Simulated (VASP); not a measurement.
# La2Cu2Se2O3: single point with PBE

Crystal: La2Cu2Se2O3.

```
CELL_PARAMETERS angstrom
0.00000 4.09468 0.00000
4.09468 0.00000 0.00000
2.04734 2.04734 -9.26848
ATOMIC_POSITIONS crystal
La 0.68344 0.68344 0.63312
La 0.31656 0.31656 0.36688
Cu 0.00000 0.50000 0.00000
Cu 0.50000 0.00000 0.00000
O 0.25000 0.75000 0.50000
O 0.75000 0.25000 0.50000
O 0.50000 0.50000 0.00000
Se 0.09516 0.09516 0.80968
Se 0.90484 0.90484 0.19032
```

* Program: VASP 6.6.1
* Task: single point
* Functional: PBE
* Potentials or basis: VASP PAW PBE potentials, release 64 (La, Cu, O, Se)
* Cutoff: 520 eV
* k mesh: 5 × 5 × 5
* Occupations: fermi-dirac, width 0.1 eV
* Spin: no spin polarisation

```yaml
Pressure: -0.9 GPa
Largest_force: 0.079 eV/Å
Band_gap_on_the_k_mesh: zero (bands 37 and 38 overlap by 0.51 eV)
```

Forces on the atoms (eV/Å):
```
La   0.000  0.000 -0.067
La   0.000  0.000  0.067
Cu   0.000  0.000  0.000
Cu   0.000  0.000  0.000
O    0.000  0.000  0.000
O    0.000  0.000  0.000
O    0.000  0.000  0.000
Se   0.000  0.000 -0.079
Se   0.000  0.000  0.079
```

Stress tensor (GPa, compression positive):
```
-0.63  0.00  0.00
 0.00 -0.63  0.00
 0.00  0.00 -1.39
```

Levels at points of the mesh, in eV from the Fermi level:
```
           k point  band 34  band 35  band 36  band 37  band 38  band 39  band 40  band 41
(0.00, 0.00, 0.00)    -0.93    -0.93    -0.54    -0.09    -0.09     2.30     2.60     2.93
```

Wall time 6.5 min on 1 thread of Intel(R) Xeon(R) Platinum 8488C (Sapphire Rapids) (shared host), peak memory 0.33 GiB.

Caveat: spin-orbit coupling is left out, which moves the levels of the heavy elements; semilocal functionals often make such compounds metallic where correlation or magnetic order opens a gap, which also shifts bond lengths. With open d or f shells a metallic result of PBE can be an artefact of self-interaction; +U or a hybrid may open a gap.
